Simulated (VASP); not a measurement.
Wanted: the native input for a VASP 6.6.1 run.

```yaml
Task: single point
Functional: PBEsol
Potentials_or_basis: VASP PAW PBE potentials, release 64 (Ni)
Cutoff: 520 eV
k_mesh: 17 × 17 × 5
Occupations: fermi-dirac, width 0.05 eV
Spin: collinear spin, ferromagnetic start
Starting_moments: "[-0.657, -0.657, -0.669, -0.669] μB"
Dipole_correction: no
Further_INCAR_settings: ALGO = Normal; EDIFF = 1e-06; NBANDS = 32
```

The structure of Ni lies in POSCAR:

```
Ni
1.0
    2.5103718281      0.0000000000      0.0000000000
   -1.2551859140      2.1740457761      0.0000000000
    0.0000000000      0.0000000000      8.2259842974
Ni
4
Direct
    0.0000000000      0.0000000000      0.0000000000
    0.0000000000      0.0000000000      0.5000000000
    0.3333333333      0.6666666667      0.2500000000
    0.6666666667      0.3333333333      0.7500000000
```

This isn't the form of Ni at room conditions, which is fcc.

The input as run:

INCAR

```
SYSTEM = Ni
PREC     = Accurate       ! precision mode
ENCUT    = 520            ! plane-wave cutoff, eV
EDIFF    = 1E-6           ! SCF threshold, eV
ISMEAR   = -1             ! smearing method
SIGMA    = 0.05           ! smearing width, eV
LREAL    = .FALSE.        ! projectors in reciprocal space
LASPH    = .TRUE.         ! aspherical terms in the spheres
NELM     = 150            ! most SCF steps
ALGO     = Normal         ! electronic algorithm
ISIF     = 2              ! what is computed and relaxed
LWAVE    = .FALSE.        ! write WAVECAR
LCHARG   = .FALSE.        ! write CHGCAR
ISPIN    = 2              ! spin polarisation
MAGMOM   = -0.657 -0.657 -0.669 -0.669 ! initial moments
LORBIT   = 11             ! projections on sites
LMAXMIX  = 4              ! l up to which the mixer works
GGA      = PS             ! functional
NBANDS   = 32             ! bands
```

KPOINTS

```
Automatic mesh
0
G
  17 17 5
  0 0 0
```

Potentials or basis: VASP PAW PBE potentials, release 64 (Ni).

The run is started by

```console
$ cat potpaw_PBE.64/Ni/POTCAR > POTCAR
$ mpirun -np 1 vasp_std > vasp.out
```

Results of the run:

```json
{
  "Pressure": "-14.3 GPa",
  "Net moment": "-2.57 μB per cell",
  "Site moments": "Ni -0.65, -0.66 (each value once) μB",
  "Valence electrons inside the program's atomic spheres": "Ni 9.26"
}
```

Caveat: the cell stands under tension; the PAW data sets were made with another functional, which shifts forces and pressure a little.

Run time: 3.6 min on 1 thread of Intel(R) Xeon(R) 6975P-C (Granite Rapids), on a shared host, peak memory 0.3 GiB.
